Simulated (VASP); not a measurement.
# Gd (Fm-3m) in VASP: relaxation of cell and atoms with PBE

Aim: the relaxation of cell and atoms of Gd with PBE.

Everything below comes from runs of VASP 6.6.1. Logs are shortened: lines on timing, memory, paths and dates and some standing lists are left out, and cuts for length are marked.

## 1. The cell of the first run

It takes space group Fm-3m (No. 225, cubic). The conventional cell has a = 4.297 Å, b = 4.297 Å, c = 4.297 Å, α = 90.00°, β = 90.00°, γ = 90.00°. Gd (site symmetry m-3m) has 12 Gd at 3.04 Å within 4.0 Å.

This isn't the form of Gd at room conditions, which is hcp.

## 2. Relaxation of cell and atoms, PBE, collinear spin, ferromagnetic start, target pressure 36 GPa, at which the enthalpy is minimised

Contents of INCAR:

```
  PREC = Accurate
  ENCUT = 600
  EDIFF = 1E-6
  ISMEAR = -1
  SIGMA = 0.05
  LREAL = F
  LASPH = T
  NELM = 150
  ALGO = Normal
  ISIF = 3
  LWAVE = F
  LCHARG = F
  ISPIN = 2
  MAGMOM = 7
  LORBIT = 11
  LMAXMIX = 6
  GGA = PE
  IBRION = 2
  NSW = 32
  EDIFFG = -0.005
  PSTRESS = 360.0
```

Contents of KPOINTS:

```
Automatic mesh
0
Gamma
  15 15 15
```

Contents of POSCAR:

```
Gd
1.0
    0.0000000000      2.1482847736      2.1482847736
    2.1482847736      0.0000000000      2.1482847736
    2.1482847736      2.1482847736      0.0000000000
Gd
1
Direct
    0.0000000000      0.0000000000      0.0000000000
```

Potentials or basis: VASP PAW PBE potentials, release 64 (Gd).

On the command line:

```console
$ cat potpaw_PBE.64/Gd/POTCAR > POTCAR
$ mpirun -np 1 vasp_std > vasp.out
```

OUTCAR:

```text
PREC = Accurate
   ENCUT = 600
   EDIFF = 1E-6
   ISMEAR = -1
   LREAL = F
   LASPH = T
   NELM = 150
   ISIF = 3
   ISPIN = 2
   LORBIT = 11
   GGA = PE
   IBRION = 2
   NSW = 32
   EDIFFG = -0.005
   PSTRESS = 360.0

 ion  position               nearest neighbor table
   1  0.000  0.000  0.000-

  LATTYP: Found a face centered cubic cell.
 ALAT       =     4.2965695472

  Lattice vectors:

 A1 = (   0.0000000000,   2.1482847736,   2.1482847736)
 A2 = (   2.1482847736,   0.0000000000,   2.1482847736)
 A3 = (   2.1482847736,   2.1482847736,   0.0000000000)

Analysis of symmetry for initial positions (statically):
=====================================================================
 Subroutine PRICEL returns:
 Original cell was already a primitive cell.

 Routine SETGRP: Setting up the symmetry group for a
 face centered cubic supercell.

 Subroutine GETGRP returns: Found 48 space group operations
 (whereof 48 operations were pure point group operations)
 out of a pool of 48 trial point group operations.

The static configuration has the point symmetry O_h .

Analysis of symmetry for dynamics (positions and initial velocities):
=====================================================================
 Subroutine PRICEL returns:
 Original cell was already a primitive cell.

 Routine SETGRP: Setting up the symmetry group for a
 face centered cubic supercell.

 Subroutine GETGRP returns: Found 48 space group operations
 (whereof 48 operations were pure point group operations)
 out of a pool of 48 trial point group operations.

The dynamic configuration has the point symmetry O_h .

Analysis of structural, dynamic, and magnetic symmetry:
=====================================================================
 Subroutine PRICEL returns:
 Original cell was already a primitive cell.

 Routine SETGRP: Setting up the symmetry group for a
 face centered cubic supercell.

 Subroutine GETGRP returns: Found 48 space group operations
 (whereof 48 operations were pure point group operations)
 out of a pool of 48 trial point group operations.

The overall configuration has the point symmetry O_h .

 Subroutine INISYM returns: Found 48 space group operations
 (whereof 48 operations are pure point group operations),
 and found     1 'primitive' translations

----------------------------------------------------------------------------------------

                                     Primitive cell

  volume of cell :      19.8292

  direct lattice vectors                    reciprocal lattice vectors
     0.000000000  2.148284774  2.148284774    -0.232743818  0.232743818  0.232743818
     2.148284774  0.000000000  2.148284774     0.232743818 -0.232743818  0.232743818
     2.148284774  2.148284774  0.000000000     0.232743818  0.232743818 -0.232743818

  length of vectors
     3.038133463  3.038133463  3.038133463     0.403124118  0.403124118  0.403124118

  position of ions in fractional coordinates (direct lattice)
     0.000000000  0.000000000  0.000000000

  ion indices of the primitive-cell ions
   primitive index   ion index
                 1           1

----------------------------------------------------------------------------------------

 KPOINTS: Automatic mesh

Automatic generation of k-mesh.
 Grid dimensions read from file:
 generate k-points for:   15   15   15

 Generating k-lattice:

  Cartesian coordinates                     Fractional coordinates (reciprocal lattice)
    -0.015516255  0.015516255  0.015516255     0.066666667  0.000000000  0.000000000
     0.015516255 -0.015516255  0.015516255     0.000000000  0.066666667  0.000000000
     0.015516255  0.015516255 -0.015516255     0.000000000  0.000000000  0.066666667

  Length of vectors
     0.026874941  0.026874941  0.026874941

  Shift w.r.t. Gamma in fractional coordinates (k-lattice)
     0.000000000  0.000000000  0.000000000

 Subroutine IBZKPT returns following result:
 ===========================================

 Found    120 irreducible k-points:

 Following reciprocal coordinates:
            Coordinates               Weight
  0.000000  0.000000  0.000000      1.000000
  0.066667  0.000000  0.000000      8.000000
  0.133333  0.000000  0.000000      8.000000
  0.200000  0.000000  0.000000      8.000000
  0.266667  0.000000  0.000000      8.000000
  0.333333  0.000000  0.000000      8.000000
[... 16 lines left out ...]
  0.133333  0.133333  0.000000      6.000000
  0.200000  0.133333  0.000000     24.000000
 [... further k-points ...]
   k-points           NKPTS =    120   k-points in BZ     NKDIM =    120   number of bands    NBANDS=     17
   number of dos      NEDOS =    301   number of ions     NIONS =      1
   total plane-waves  NPLWV =  13824
   dimension x,y,z NGX =    24 NGY =   24 NGZ =   24
   dimension x,y,z NGXF=    48 NGYF=   48 NGZF=   48
   ions per type =               1
   NGX,Y,Z   is equivalent  to a cutoff of  13.13, 13.13, 13.13 a.u.
   NGXF,Y,Z  is equivalent  to a cutoff of  26.27, 26.27, 26.27 a.u.
 SYSTEM =  unknown system
   PREC   = accura    normal or accurate (medium, high low for compatibility)
   ISTART =      0    job   : 0-new  1-cont  2-samecut
   ICHARG =      2    charge: 1-file 2-atom 10-const
   ISPIN  =      2    spin polarized calculation?
   LNONCOLLINEAR =      F non collinear calculations
   LSORBIT =      F    spin-orbit coupling
   LASPH  =      T    aspherical Exc in radial PAW
   ENCUT  =  600.0 eV  44.10 Ry    6.64 a.u.   6.07  6.07  6.07*2*pi/ulx,y,z
   NELM   =    150;   NELMIN=  2; NELMDL= -5     # of ELM steps
   EDIFF  = 0.1E-05   stopping-criterion for ELM
   LREAL  =      F    real-space projection
   EDIFFG = -.5E-02   stopping-criterion for IOM
   NSW    =     32    number of steps for IOM
   IBRION =      2    ionic relax: 0-MD 1-quasi-New 2-CG
   NFREE  =      1    steps in history (QN), initial steepest desc. (CG)
   ISIF   =      3    stress and relaxation
   ISYM   =      2    0-nonsym 1-usesym 2-fastsym
   POTIM  = 0.5000    time-step for ionic-motion
   TEBEG  =    0.0;   TEEND  =   0.0 temperature during run
   PSTRESS=  360.0 pullay stress
   NELECT =      18.0000    total number of electrons
   NUPDOWN=      -1.0000    fix difference up-down
   EMIN   =  10.00;   EMAX   =-10.00  energy-range for DOS
   EFERMI =   0.00;   METHOD = LEGACY
   ISMEAR =    -1;   SIGMA  =   0.05  broadening in eV -4-tet -1-fermi 0-gaus
   EFERMI_NEDOS =   21; number of points for ismear=-14 and -15
   IALGO  =     38    algorithm
   IMIX   =      4    mixing-type and parameters
     AMIX     =   0.40;   BMIX     =  1.00
     AMIX_MAG =   1.60;   BMIX_MAG =  1.00
  volume/ion in A,a.u.               =      19.83       133.81
  Fermi-wavevector in a.u.,A,eV,Ry     =   1.585126  2.995454 34.186335  2.512625
  Thomas-Fermi vector in A             =   2.684638
   LORBIT       =     11    0 simple, 1 ext, 2 COOP (PROOUT), +10 PAW based schemes
   GGA     = PE    functional components
   LHFCALC =     F    Hartree Fock is set to
   AEXX    =    0.0000 exact exchange contribution
   IVDW    =     0    specifies the selected vdW correction
   LEPSILON=     F    determine dielectric tensor
   LRPA    =     F    only Hartree local field effects (RPA)
 conjugate gradient relaxation of ions
 spin polarized calculation
  energy-cutoff  :      600.00
  volume of cell :       19.83
 maximum number of plane-waves:       680
   NGX = 13   NGY = 13   NGZ = 13

--------------------------------------- Ionic step        1  -------------------------------------------

 number of electron      18.0000005 magnetization       7.0960759

 Free energy of the ion-electron system (eV)
  ---------------------------------------------------
  ext. energy  EPLUGINS =         0.00000000
  ---------------------------------------------------
  free energy    TOTEN  =       -10.61123798 eV

  energy without entropy =      -10.59976225  energy(sigma->0) =      -10.60550012

------------------------ aborting loop because EDIFF is reached ----------------------------------------

  FORCE on cell =-STRESS in cart. coord.  units (eV):
  Direction    XX          YY          ZZ          XY          YZ          ZX
  --------------------------------------------------------------------------------------
  -------------------------------------------------------------------------------------
  Total        4.5203400      4.5203400      4.5203400      0.0000000      0.0000000      0.0000000
  in kB      365.2381537    365.2381537    365.2381537      0.0000000      0.0000000      0.0000000
  external PRESSURE =       5.2381537 kB  Pullay stress =     360.0000000 kB
[... 90 lines left out ...]
  FREE ENERGIE OF THE ION-ELECTRON SYSTEM (eV)
  ---------------------------------------------------
  free  energy   TOTEN  =       -10.6298554594 eV

  energy  without entropy=      -10.6183851350  energy(sigma->0) =      -10.62412030

  enthalpy is  TOTEN    =        -6.1558347469 eV   P V=        4.4740207125

[... ionic steps 4 to 13 ...]

--------------------------------------- Ionic step       14  -------------------------------------------

 number of electron      18.0000004 magnetization       7.1009748

------------------------ aborting loop because EDIFF is reached ----------------------------------------

  FORCE on cell =-STRESS in cart. coord.  units (eV):
  Direction    XX          YY          ZZ          XY          YZ          ZX
  --------------------------------------------------------------------------------------
  -------------------------------------------------------------------------------------
  Total        4.4671943      4.4671943      4.4671943     -0.0000000      0.0000000     -0.0000000
  in kB      359.5430253    359.5430253    359.5430253     -0.0000000      0.0000000     -0.0000000
  external PRESSURE =      -0.4569747 kB  Pullay stress =     360.0000000 kB
[... 59 lines left out ...]
  enthalpy is  TOTEN    =        -6.1558306648 eV   P V=        4.4727948104

--------------------------------------- Ionic step       16  -------------------------------------------

 number of electron      18.0000004 magnetization       7.1009004

 Free energy of the ion-electron system (eV)
  ---------------------------------------------------
  ext. energy  EPLUGINS =         0.00000000
  ---------------------------------------------------
  free energy    TOTEN  =       -10.62853000 eV

  energy without entropy =      -10.61705752  energy(sigma->0) =      -10.62279376

 E-fermi :   5.8464     XC(G=0): -12.5182

 val. band max:        5.8367221350   @ k =  -0.4000   0.2000   0.0000
 cond. band min:       5.8479487631   @ k =  -0.4000   0.2000   0.0000
 fundamental gap:      0.0112266282
 Fermi energy:         5.8463896181

 spin component 1

 k-point     1 :       0.0000    0.0000    0.0000
  band No.  band energies     occupation
      1     -38.9445      1.00000
      2     -14.8121      1.00000
      3     -14.8121      1.00000
      4     -14.8121      1.00000
      5       0.8491      1.00000
      6       1.5687      1.00000
[... 9 lines left out ...]
     16      11.5876      0.00000
     17      11.5876      0.00000
[... 443 lines left out ...]
      1     -38.7789      1.00000
      2     -15.7641      1.00000
      3     -15.0967      1.00000
      4     -15.0711      1.00000
      5       1.6223      1.00000
      6       1.7938      1.00000
[... 9 lines left out ...]
     16       9.6916      0.00000
     17      12.2429      0.00000

 [... further k-points ...]

 spin component 2

 k-point     1 :       0.0000    0.0000    0.0000
  band No.  band energies     occupation
      1     -35.9250      1.00000
      2     -12.4516      1.00000
      3     -12.4516      1.00000
      4     -12.4516      1.00000
      5       1.7628      1.00000
      6       6.3086      0.00010
[... 9 lines left out ...]
     16      12.8178      0.00000
     17      12.8178      0.00000
[... 443 lines left out ...]
      1     -35.7279      1.00000
      2     -13.5713      1.00000
      3     -12.7831      1.00000
      4     -12.7535      1.00000
      5       3.6537      1.00000
      6       5.7002      0.94905
[... 9 lines left out ...]
     16      11.0218      0.00000
     17      13.5585      0.00000

 [... further k-points ...]
[... 5 lines left out ...]
  --------------------------------------------------------------------------------------
  -------------------------------------------------------------------------------------
  Total        4.4678745      4.4678745      4.4678745      0.0000000     -0.0000000      0.0000000
  in kB      359.6116615    359.6116615    359.6116615      0.0000000     -0.0000000      0.0000000
  external PRESSURE =      -0.3883385 kB  Pullay stress =     360.0000000 kB
[... 16 lines left out ...]
  FREE ENERGIE OF THE ION-ELECTRON SYSTEM (eV)
  ---------------------------------------------------
  free  energy   TOTEN  =       -10.6285300031 eV

  energy  without entropy=      -10.6170575183  energy(sigma->0) =      -10.62279376

  enthalpy is  TOTEN    =        -6.1558307461 eV   P V=        4.4726992570

 reached required accuracy - stopping structural energy minimisation

 total charge

# of ion       s       p       d       f       tot
--------------------------------------------------
    1        2.101   5.519   0.959   7.025  15.604

 magnetization (x)

# of ion       s       p       d       f       tot
--------------------------------------------------
    1        0.014  -0.046   0.117   6.701   6.787
```

Run time: 9.5 min. Hardware: 1 thread of Intel Xeon Platinum 8488C (Sapphire Rapids), shared host; peak memory 0.23 GiB.

Results:

```
Free energy                                                : -10.6285 eV
Relaxed volume                                             : 19.91 Å³/atom
Relaxed cell                                               : a = 3.042 Å, b = 3.042 Å, c = 3.042 Å, α = 60.00°, β = 60.00°, γ = 60.00°
Space group after relaxing (to 0.1 Å)                      : Fm-3m (No. 225)
Energy change on relaxing (the run minimises the enthalpy) : -17.3 meV/atom
Ionic steps                                                : 16
Pressure after relaxing                                    : 36.0 GPa
Net moment                                                 : 7.10 μB per cell
Site moments                                               : Gd +6.79 μB
Valence electrons inside the program's atomic spheres      : Gd 15.60
```

The path:
```tsv
step	energy change (eV)	largest force (eV/Å)	pressure (GPa)	volume (Å³)
1	0.0000	0.0000	36.52	19.83
2	-0.0418	0.0000	35.03	20.02
3	-0.0186	0.0000	36.60	19.91
4	-0.0275	0.0000	35.90	19.95
5	-0.0262	0.0000	35.69	19.95
6	-0.0224	0.0000	35.61	19.93
7	-0.0205	0.0000	35.73	19.92
8	-0.0196	0.0000	35.84	19.92
9	-0.0191	0.0000	35.94	19.91
10	-0.0146	0.0000	36.09	19.89
11	-0.0172	0.0000	36.11	19.91
12	-0.0184	0.0000	35.91	19.91
13	-0.0178	0.0000	35.86	19.91
14	-0.0175	0.0000	35.95	19.91
15	-0.0174	0.0000	35.94	19.91
16	-0.0173	0.0000	35.96	19.91
```

Final structure:
```
Gd
1.0
     0.00000    2.15104    2.15104
     2.15104    0.00000    2.15104
     2.15104    2.15104    0.00000
Gd
1
Cartesian
  0.0000 0.0000 0.0000
```

Caveat: the cell is relaxed towards a set pressure, so the run minimises the enthalpy, not the energy; spin-orbit coupling is left out, which moves the levels of the heavy elements; semilocal functionals describe open f shells poorly, which spoils levels, moments and volumes.
